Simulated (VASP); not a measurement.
# Zn18O17 (a cell with a defect) in VASP: a series of runs, part 2 of 2

VASP 6.6.1.

**3. Single point, PBEsol, collinear spin**

Contents of INCAR:

```
PREC = Accurate ; ENCUT = 520
EDIFF = 1E-6 ; ISMEAR = 0
SIGMA = 0.02 ; LREAL = Auto
LASPH = True ; NELM = 150
ALGO = Normal ; ISIF = 2
LWAVE = False ; LCHARG = False
ISPIN = 2 ; MAGMOM = 0.25 0 0 0 0 0 0 0 0 0 0.25 0 0.25 0 0 0 0.25 0 0 0 0 0 0 0 0 0 0 0 0 0 0 0 0 0 0
LORBIT = 11 ; GGA = PS
NELECT = 317.0 ; NBANDS = 186
LUSENCCL = False
```

Contents of KPOINTS:

```
Automatic mesh
0
Gamma
  2 2 2
  0.5 0.5 0.5
```

Contents of POSCAR:

```
Zn18O17
1.0
    0.0000000000      5.5954191282      5.2139362460
   -4.8457751099     -2.7977095641      5.2139362460
    4.8457751098     -2.7977095642      5.2139362460
Zn O
18 17
Direct
    0.2740802949      0.6070600847      0.6072752910
    0.6123843359      0.6092586052      0.2780026068
    0.2762898250      0.2777672073      0.9455665082
    0.2763009738      0.9453403045      0.2779947110
    0.6123703770      0.2777807437      0.6094868089
    0.9448153346      0.6092544372      0.9455745235
    0.9453351846      0.2783055773      0.2785233095
    0.6109010674      0.9438541764      0.9440935821
    0.9448130576      0.9453430565      0.6094892989
    0.2231523584      0.5561164964      0.2241760168
    0.5620657643      0.5467364390      0.8952610273
    0.2231437310      0.2239727937      0.5563244098
    0.2137947821      0.8950163015      0.8952381331
    0.5564406234      0.2215544648      0.2217678815
    0.8909914052      0.5561159554      0.5563371391
    0.8885909900      0.2215443435      0.8896183188
    0.5620941188      0.8950618773      0.5469326757
    0.8886060105      0.8894038624      0.2217732503
    0.7369777616      0.7361932368      0.4057030350
    0.4032210345      0.4054806850      0.0701572974
    0.4032230709      0.0699413685      0.4057018172
    0.7369695844      0.4054861140      0.7364125021
    0.0725275681      0.7361905279      0.0701542355
    0.0720521797      0.4050357195      0.4052367790
    0.7366559589      0.0696072419      0.0698401701
    0.0725327222      0.0699329259      0.7364073012
    0.3504753575      0.6834342657      0.3517025132
    0.6806810494      0.6812016792      0.0138696295
    0.3504639957      0.3514831985      0.6836586897
    0.3482451182      0.0136368639      0.0138634094
    0.6821400251      0.3475609244      0.3477888209
    0.0185077644      0.6834371367      0.6836623505
    0.0145935992      0.3475572800      0.0153299178
    0.6806811285      0.0136477829      0.6814364864
    0.0146045417      0.0151096760      0.3477920974
```

Potentials or basis: VASP PAW PBE potentials, release 64 (Zn, O).

The run is started by

```bash
$ cat potpaw_PBE.64/Zn/POTCAR potpaw_PBE.64/O/POTCAR > POTCAR
$ mpirun -np 1 vasp_std > vasp.out
```

OUTCAR:

```text
PREC = Accurate
   ENCUT = 520
   EDIFF = 1E-6
   ISMEAR = 0
   LREAL = Auto
   LASPH = True
   NELM = 150
   ISIF = 2
   ISPIN = 2
   LORBIT = 11
   GGA = PS
   NELECT = 317.0

 ion  position               nearest neighbor table
   1  0.274  0.607  0.607-  32 1.93  27 1.93  29 1.93
   2  0.612  0.609  0.278-  31 1.96  27 1.97  19 1.98  28 1.98
   3  0.276  0.278  0.946-  33 1.96  29 1.97  20 1.98  30 1.98
   4  0.276  0.945  0.278-  35 1.96  27 1.97  21 1.98  30 1.98
   5  0.612  0.278  0.609-  31 1.96  29 1.97  22 1.98  34 1.98
   6  0.945  0.609  0.946-  33 1.96  32 1.97  23 1.98  28 1.98
   7  0.945  0.278  0.279-  33 1.97  31 1.97  35 1.97  24 1.98
   8  0.611  0.944  0.944-  25 1.97  28 1.97  30 1.97  34 1.97
   9  0.945  0.945  0.609-  35 1.96  32 1.97  26 1.98  34 1.98
  10  0.223  0.556  0.224-  24 1.96  23 1.97  20 1.97  27 1.99
  11  0.562  0.547  0.895-  20 1.93  22 1.93  28 1.94
  12  0.223  0.224  0.556-  24 1.96  26 1.97  21 1.97  29 1.99
  13  0.214  0.895  0.895-  23 1.93  26 1.93  30 1.94
  14  0.556  0.222  0.222-  25 1.97  31 1.97  20 1.98  21 1.98
  15  0.891  0.556  0.556-  24 1.96  19 1.97  22 1.97  32 1.99
  16  0.889  0.222  0.890-  25 1.97  33 1.97  26 1.98  22 1.98
[... 1670 lines left out ...]

 VOLUME and BASIS-vectors are now :
 -----------------------------------------------------------------------------
  energy-cutoff  :      520.00
  volume of cell :      424.11
      direct lattice vectors                 reciprocal lattice vectors
     0.000000000  5.595419128  5.213936246     0.000000000  0.119145081  0.063931225
    -4.845775110 -2.797709564  5.213936246    -0.103182667 -0.059572541  0.063931225
     4.845775110 -2.797709564  5.213936246     0.103182667 -0.059572541  0.063931225

 POSITION                                       TOTAL-FORCE (eV/Angst)
 -----------------------------------------------------------------------------------
      0.00104     -1.86376      7.76050         0.000336      0.000069      0.036061
     -1.60519      0.94425      7.81906        -0.000385      0.004819     -0.000082
      3.23601     -1.87658      7.81894         0.004288     -0.001999     -0.000072
     -3.23381     -1.87652      7.81901        -0.004331     -0.002532      0.000007
      1.60737      0.94415      7.81902         0.000567      0.005138     -0.000023
      1.62973      0.93668     13.03299         0.003926     -0.002463     -0.000065
[... 27 lines left out ...]
      3.23595      1.86405      7.17315         0.005833     -0.003336      0.009752
      1.61210     -0.93358      1.96829        -0.000464     -0.000244      0.000638
 -----------------------------------------------------------------------------------
    total drift:                               -0.001988     -0.002428      0.008673

  FREE ENERGIE OF THE ION-ELECTRON SYSTEM (eV)
  ---------------------------------------------------
  free  energy   TOTEN  =      -167.1912573004 eV

  energy  without entropy=     -167.1912572995  energy(sigma->0) =     -167.19125730

 total charge

# of ion       s       p       d       tot
------------------------------------------
    1        0.492   0.460   9.865  10.817
    2        0.460   0.496   9.902  10.858
    3        0.460   0.496   9.902  10.858
    4        0.460   0.496   9.902  10.858
    5        0.460   0.496   9.902  10.858
    6        0.460   0.496   9.902  10.858
[... 27 lines left out ...]
   34        1.546   3.432   0.000   4.979
   35        1.543   3.439   0.000   4.982
--------------------------------------------------
tot         34.676  67.136 178.074 279.886

 magnetization (x)

# of ion       s       p       d       tot
------------------------------------------
    1        0.012   0.022   0.010   0.044
    2       -0.000   0.000   0.002   0.002
    3       -0.000   0.000   0.002   0.002
    4       -0.000   0.000   0.002   0.002
    5       -0.000   0.000   0.002   0.002
    6       -0.000   0.000   0.002   0.002
[... 27 lines left out ...]
   34        0.002   0.022   0.000   0.024
   35        0.000   0.005   0.000   0.005
--------------------------------------------------
tot          0.083   0.416   0.069   0.568
```

OSZICAR:

```text
N       E                     dE             d eps       ncg     rms          rms(c)
DAV:   1     0.439258396548E+04    0.43926E+04   -0.13821E+05  2976   0.249E+03
DAV:   2     0.874848235897E+03   -0.35177E+04   -0.33622E+04  2976   0.678E+02
DAV:   3    -0.636757904984E+02   -0.93852E+03   -0.88952E+03  3082   0.276E+02
[... 11 lines left out ...]
DAV:  15    -0.167191207433E+03   -0.22209E-03   -0.25904E-03  4152   0.549E-01    0.805E-02
DAV:  16    -0.167191273536E+03   -0.66103E-04   -0.77278E-04  4040   0.182E-01    0.601E-02
DAV:  17    -0.167191240530E+03    0.33006E-04   -0.32925E-04  4280   0.158E-01    0.228E-02
DAV:  18    -0.167191257266E+03   -0.16735E-04   -0.82557E-05  3808   0.512E-02    0.110E-02
DAV:  19    -0.167191257300E+03   -0.34701E-07   -0.94777E-06  3408   0.236E-02
   1 F= -.16719126E+03 E0= -.16719126E+03  d E =-.862172E-09  mag=     0.9985
```

It took 6 min on 1 × NVIDIA H100 80GB with 1 thread of AMD EPYC 7R13 (Zen 3), shared host; peak memory 1.7 GiB.

What came out:

* Free energy: -167.1913 eV
* Largest force: 0.052 eV/Å
* Net moment: 1.00 μB per cell
* Site moments: Zn +0.04, +0.00, -0.00, +0.05, +0.01 (each value once); O +0.03, +0.01, +0.02 (each value once) μB
* Valence electrons inside the program's atomic spheres: Zn 10.82, 10.86, 10.87, 10.85, 10.81 (each value once); O 4.98

Forces on the atoms (eV/Å):
```
Zn   0.000  0.000  0.036
Zn   0.000  0.005  0.000
Zn   0.004 -0.002  0.000
Zn  -0.004 -0.003  0.000
Zn   0.001  0.005  0.000
Zn   0.004 -0.002  0.000
Zn   0.001  0.001 -0.005
Zn   0.000  0.000  0.002
Zn  -0.004 -0.003  0.000
Zn  -0.002  0.001 -0.001
Zn  -0.043 -0.024 -0.014
Zn   0.003  0.001 -0.001
Zn   0.000  0.050 -0.014
Zn   0.000  0.000  0.002
Zn   0.000 -0.002 -0.001
Zn   0.000  0.000  0.002
Zn   0.043 -0.025 -0.015
Zn   0.001  0.000  0.002
O    0.001  0.012 -0.008
O    0.009 -0.007 -0.009
O   -0.010 -0.006 -0.008
O   -0.002  0.012 -0.008
O    0.011 -0.005 -0.008
O    0.000  0.000 -0.001
O   -0.001 -0.001 -0.001
O   -0.011 -0.006 -0.008
O   -0.014  0.009  0.010
O   -0.007 -0.004  0.010
O    0.013  0.008  0.010
O    0.000  0.007  0.010
O    0.001  0.001  0.000
O    0.001 -0.016  0.009
O    0.001  0.000  0.000
O    0.006 -0.003  0.010
O    0.000  0.000  0.001
```

Caveat: the cell carries a net charge on a neutralising background, which shifts energy and pressure; the cell is charged against a uniform background, so pressure and absolute levels hang on convention; the PAW data sets were made with another functional, which shifts forces and pressure a little.

**4. Single point, PBEsol, collinear spin**

Contents of INCAR:

```
PREC = Accurate ; ENCUT = 520
EDIFF = 1E-6 ; ISMEAR = 0
SIGMA = 0.02 ; LREAL = Auto
LASPH = True ; NELM = 150
ALGO = Normal ; ISIF = 2
LWAVE = False ; LCHARG = True
ISPIN = 2 ; MAGMOM = 0.5 0 0 0 0 0 0 0 0 0 0.5 0 0.5 0 0 0 0.5 0 0 0 0 0 0 0 0 0 0 0 0 0 0 0 0 0 0
LORBIT = 11 ; GGA = PS
LELF = True ; LVHAR = True
NELECT = 316.0 ; NBANDS = 186
LUSENCCL = False
```

KPOINTS is that of step 3.

Contents of POSCAR:

```
Zn18O17
1.0
    0.0000000000      5.5954191282      5.2139362460
   -4.8457751099     -2.7977095641      5.2139362460
    4.8457751098     -2.7977095642      5.2139362460
Zn O
18 17
Direct
    0.2499982804      0.5829214929      0.5831451177
    0.6116419606      0.6088518847      0.2803349741
    0.2759572511      0.2800921273      0.9447856706
    0.2759828426      0.9445265519      0.2803333091
    0.6116238426      0.2800845714      0.6091328818
    0.9471806349      0.6088792903      0.9447764843
    0.9458660744      0.2787514942      0.2790171542
    0.6115102638      0.9444163860      0.9446552660
    0.9471847768      0.9445403350      0.6091162756
    0.2222385876      0.5551133267      0.2196470449
    0.5879256602      0.5194238241      0.9211430255
    0.2222709011      0.2193546200      0.5554037707
    0.1865566659      0.9208342193      0.9210838678
    0.5567714312      0.2216194608      0.2219566680
    0.8864923981      0.5550871712      0.5554220925
    0.8887666293      0.2216655693      0.8899224279
    0.5880028529      0.9207799362      0.5196828380
    0.8888141506      0.8896224237      0.2219097443
    0.7376640099      0.7353681876      0.4041747503
    0.4025240994      0.4038905461      0.0708027447
    0.4025452154      0.0704523515      0.4042285553
    0.7375879884      0.4039364196      0.7357042639
    0.0710795995      0.7353954989      0.0707439760
    0.0736636721      0.4065177737      0.4068168161
    0.7371529203      0.0700072268      0.0702991454
    0.0710372729      0.0705056573      0.7356764431
    0.3504703862      0.6833536712      0.3468810620
    0.6832781260      0.6834187945      0.0164300622
    0.3504554151      0.3466628521      0.6836162162
    0.3505129033      0.0161845888      0.0164250665
    0.6824799039      0.3474915117      0.3477660041
    0.0137358592      0.6833668069      0.6836078515
    0.0145961411      0.3475132511      0.0156314394
    0.6832756829      0.0161759806      0.6836583403
    0.0146162057      0.0153633053      0.3477506092
```

Potentials or basis: VASP PAW PBE potentials, release 64 (Zn, O).

The run is started by

```bash
$ cat potpaw_PBE.64/Zn/POTCAR potpaw_PBE.64/O/POTCAR > POTCAR
$ mpirun -np 1 vasp_std > vasp.out
```

OUTCAR:

```text
PREC = Accurate
   ENCUT = 520
   EDIFF = 1E-6
   ISMEAR = 0
   LREAL = Auto
   LASPH = True
   NELM = 150
   ISIF = 2
   ISPIN = 2
   LORBIT = 11
   GGA = PS
   NELECT = 316.0

 ion  position               nearest neighbor table
   1  0.250  0.583  0.583-  32 1.89  27 1.89  29 1.89  10 2.88  15 2.88  12 2.88
   2  0.612  0.609  0.280-  31 1.96  27 1.96  19 1.96  28 1.98  11 3.01
   3  0.276  0.280  0.945-  33 1.96  29 1.96  20 1.96  30 1.98  13 3.01
   4  0.276  0.945  0.280-  35 1.96  27 1.96  21 1.96  30 1.98  13 3.01
   5  0.612  0.280  0.609-  31 1.96  29 1.96  22 1.96  34 1.98  17 3.01
   6  0.947  0.609  0.945-  33 1.96  32 1.96  23 1.96  28 1.98  11 3.01
   7  0.946  0.279  0.279-  33 1.97  31 1.97  35 1.97  24 2.00
   8  0.612  0.944  0.945-  34 1.96  30 1.96  28 1.96  25 1.97
   9  0.947  0.945  0.609-  35 1.96  32 1.96  26 1.96  34 1.98  17 3.01
  10  0.222  0.555  0.220-  23 1.95  20 1.95  24 1.96  27 2.00   1 2.88
  11  0.588  0.519  0.921-  20 1.89  22 1.89  28 1.89  16 2.91  14 2.91   2 3.01   6 3.01
  12  0.222  0.219  0.555-  21 1.95  26 1.95  24 1.96  29 2.00   1 2.88
  13  0.187  0.921  0.921-  23 1.89  26 1.89  30 1.89  18 2.91  16 2.91   4 3.01   3 3.01
  14  0.557  0.222  0.222-  25 1.97  31 1.97  21 1.98  20 1.98  17 2.91  11 2.91
  15  0.886  0.555  0.555-  22 1.95  19 1.95  24 1.96  32 2.00   1 2.88
  16  0.889  0.222  0.890-  25 1.97  33 1.97  22 1.98  26 1.98  11 2.91  13 2.91
  17  0.588  0.921  0.520-  19 1.89  21 1.89  34 1.89  14 2.91  18 2.91   9 3.01   5 3.01
[... 4 lines left out ...]
  22  0.738  0.404  0.736-  11 1.89  15 1.95   5 1.96  16 1.98
  23  0.071  0.735  0.071-  13 1.89  10 1.95   6 1.96  18 1.98
  24  0.074  0.407  0.407-  10 1.96  15 1.96  12 1.96   7 2.00
[... 9 lines left out ...]
  34  0.683  0.016  0.684-  17 1.89   8 1.96   5 1.98   9 1.98
  35  0.015  0.015  0.348-   9 1.96   4 1.96  18 1.97   7 1.97

  LATTYP: Found a trigonal (rhomboedric) cell.
 ALAT       =     7.6481269862
 COS(alpha) =     0.1971279763

  Lattice vectors:

 A1 = (   0.0000000000,   5.5954191282,   5.2139362460)
 A2 = (  -4.8457751099,  -2.7977095641,   5.2139362460)
[... 937 lines left out ...]
    170       7.0941      0.00000
 Fermi energy:         0.9751792591

 spin component 2

 k-point     1 :       0.2500    0.2500    0.2500
  band No.  band energies     occupation
      1     -17.1078      1.00000
      2     -16.7990      1.00000
      3     -16.7990      1.00000
      4     -16.6670      1.00000
      5     -16.6669      1.00000
      6     -16.6473      1.00000
[... 681 lines left out ...]
    169       6.7719      0.00000
    170       7.0941      0.00000
 [bands above 170 left out]

------------------------ aborting loop because EDIFF is reached ----------------------------------------

  FORCE on cell =-STRESS in cart. coord.  units (eV):
  Direction    XX          YY          ZZ          XY          YZ          ZX
  --------------------------------------------------------------------------------------
  -------------------------------------------------------------------------------------
  Total       -4.5496332     -4.5501325     -4.8104802     -0.0012064      0.0032909      0.0016589
  in kB      -17.1871598    -17.1890462    -18.1725622     -0.0045574      0.0124321      0.0062669
  external PRESSURE =     -17.5162561 kB  Pullay stress =       0.0000000 kB

 VOLUME and BASIS-vectors are now :
 -----------------------------------------------------------------------------
  energy-cutoff  :      520.00
  volume of cell :      424.11
      direct lattice vectors                 reciprocal lattice vectors
     0.000000000  5.595419128  5.213936246     0.000000000  0.119145081  0.063931225
    -4.845775110 -2.797709564  5.213936246    -0.103182667 -0.059572541  0.063931225
     4.845775110 -2.797709564  5.213936246     0.103182667 -0.059572541  0.063931225

 POSITION                                       TOTAL-FORCE (eV/Angst)
 -----------------------------------------------------------------------------------
      0.00108     -1.86347      7.38327         0.000385      0.000046      0.033574
     -1.59192      0.93471      7.82523        -0.004724     -0.005624     -0.000139
      3.22096     -1.88276      7.82526        -0.002701      0.006761     -0.000463
     -3.21853     -1.88256      7.82530         0.002939      0.006550     -0.000538
      1.59449      0.93452      7.82529         0.004410     -0.005184     -0.000397
      1.62768      0.95320     13.03920        -0.007350     -0.001024     -0.000248
[... 27 lines left out ...]
      3.23447      1.86528      7.21145         0.010334     -0.005937      0.037450
      1.61067     -0.93410      1.96946        -0.004691     -0.002639     -0.000209
 -----------------------------------------------------------------------------------
    total drift:                               -0.000596      0.000066      0.012185

  FREE ENERGIE OF THE ION-ELECTRON SYSTEM (eV)
  ---------------------------------------------------
  free  energy   TOTEN  =      -169.5193647062 eV

  energy  without entropy=     -169.5193647062  energy(sigma->0) =     -169.51936471

 total charge

# of ion       s       p       d       tot
------------------------------------------
    1        0.510   0.499   9.883  10.893
    2        0.458   0.499   9.904  10.860
    3        0.458   0.499   9.904  10.860
    4        0.458   0.499   9.904  10.860
    5        0.458   0.499   9.904  10.860
    6        0.458   0.499   9.904  10.860
[... 27 lines left out ...]
   34        1.544   3.436   0.000   4.980
   35        1.543   3.432   0.000   4.975
--------------------------------------------------
tot         34.712  67.411 178.155 280.278

 magnetization (x)

# of ion       s       p       d       tot
------------------------------------------
    1        0.000   0.000  -0.000   0.000
    2       -0.000  -0.000   0.000  -0.000
    3       -0.000  -0.000   0.000  -0.000
    4       -0.000  -0.000   0.000  -0.000
    5       -0.000  -0.000   0.000  -0.000
    6       -0.000  -0.000   0.000  -0.000
[... 27 lines left out ...]
   34       -0.000   0.000   0.000   0.000
   35       -0.000   0.000   0.000   0.000
--------------------------------------------------
tot         -0.000   0.000   0.000   0.000
```

Run time: 7.2 min. Hardware: 1 × NVIDIA H100 80GB with 1 thread of AMD EPYC 7R13 (Zen 3), shared host; peak memory 1.7 GiB.

Results:

| Quantity | Value |
| --- | --- |
| Free energy | -169.5194 eV |
| Largest force | 0.039 eV/Å |
| Net moment | 0.00 μB per cell |
| Valence electrons inside the program's atomic spheres | Zn 10.89, 10.86, 10.83, 10.90 (each value once); O 4.99, 4.97, 4.98 (each value once) |

Forces on the atoms (eV/Å):
```
Zn   0.000  0.000  0.034
Zn  -0.005 -0.006  0.000
Zn  -0.003  0.007  0.000
Zn   0.003  0.007 -0.001
Zn   0.004 -0.005  0.000
Zn  -0.007 -0.001  0.000
Zn   0.000  0.000  0.010
Zn   0.001  0.000 -0.002
Zn   0.007 -0.001  0.000
Zn  -0.011  0.007  0.016
Zn  -0.027 -0.015 -0.018
Zn   0.011  0.006  0.015
Zn   0.000  0.031 -0.017
Zn   0.000 -0.002 -0.004
Zn   0.000 -0.013  0.016
Zn  -0.001  0.001 -0.004
Zn   0.027 -0.016 -0.017
Zn   0.002  0.001 -0.004
O    0.009  0.028 -0.019
O    0.020 -0.023 -0.018
O   -0.022 -0.023 -0.019
O   -0.009  0.028 -0.019
O    0.030 -0.007 -0.020
O    0.000 -0.001 -0.033
O    0.000  0.000 -0.002
O   -0.030 -0.008 -0.019
O   -0.026  0.016  0.006
O   -0.012 -0.005  0.036
O    0.028  0.016  0.007
O    0.000  0.012  0.037
O    0.001  0.005 -0.002
O    0.000 -0.030  0.006
O    0.004 -0.002 -0.002
O    0.010 -0.006  0.037
O   -0.005 -0.003  0.000
```

Caveat: the cell carries a net charge on a neutralising background, which shifts energy and pressure; the cell is charged against a uniform background, so pressure and absolute levels hang on convention; the PAW data sets were made with another functional, which shifts forces and pressure a little.
